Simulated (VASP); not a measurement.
W:

```
W
1.0
     5.06227    0.00000    0.00000
     0.00000    5.06227    0.00000
     0.00000    0.00000    5.06227
W
8
Direct
  0.25000 0.00000 0.50000
  0.75000 0.00000 0.50000
  0.00000 0.50000 0.25000
  0.00000 0.50000 0.75000
  0.50000 0.75000 0.00000
  0.50000 0.25000 0.00000
  0.00000 0.00000 0.00000
  0.50000 0.50000 0.50000
```

| Quantity | Value |
| --- | --- |
| Program | VASP 6.6.1 |
| Task | relaxation of cell and atoms |
| Functional | PBEsol |
| Potentials or basis | VASP PAW PBE potentials, release 64 (W_sv) |
| Cutoff | 600 eV |
| k mesh | 8 × 8 × 8 |
| Occupations | gaussian, width 0.1 eV |
| Spin | no spin polarisation |

At the start: pressure -4.8 GPa; volume 16.22 Å³/atom.

**Question.** Where does the relaxation end?

**Answer.** Over 4 steps the energy falls by 3.8 meV/atom and the volume is 15.97 Å³/atom (-1.5 %); space group Pm-3n (No. 223, to 0.1 Å) before and after.

Step by step:
```csv
step,energy change (eV),largest force (eV/Å),pressure (GPa),volume (Å³)
1,0.0000,0.0000,-4.80,129.73
2,0.3824,0.0000,20.10,120.82
3,-0.0302,0.0000,-0.14,127.78
4,-0.0302,0.0000,0.03,127.73
```

Final structure:
```xyz
8
Lattice="5.0361 0.0000 0.0000 0.0000 5.0361 0.0000 0.0000 0.0000 5.0361" Properties=species:S:1:pos:R:3 pbc="T T T"
W     1.2590    5.0361    2.5181
W     3.7771    5.0361    2.5181
W     5.0361    2.5181    1.2590
W     0.0000    2.5181    3.7771
W     2.5181    3.7771    0.0000
W     2.5181    1.2590    5.0361
W     0.0000    0.0000    0.0000
W     2.5181    2.5181    2.5181
```

Caveat: the PAW data sets were made with another functional, which shifts forces and pressure a little.

Run time: the PBEsol cell relaxation behind this (8 atoms in its input) took 9.6 min on one MPI rank of Intel Xeon 6975P-C (Granite Rapids). Launch command: `mpirun -np 1 vasp_std > vasp.out`. The host was shared, so the time is rough.
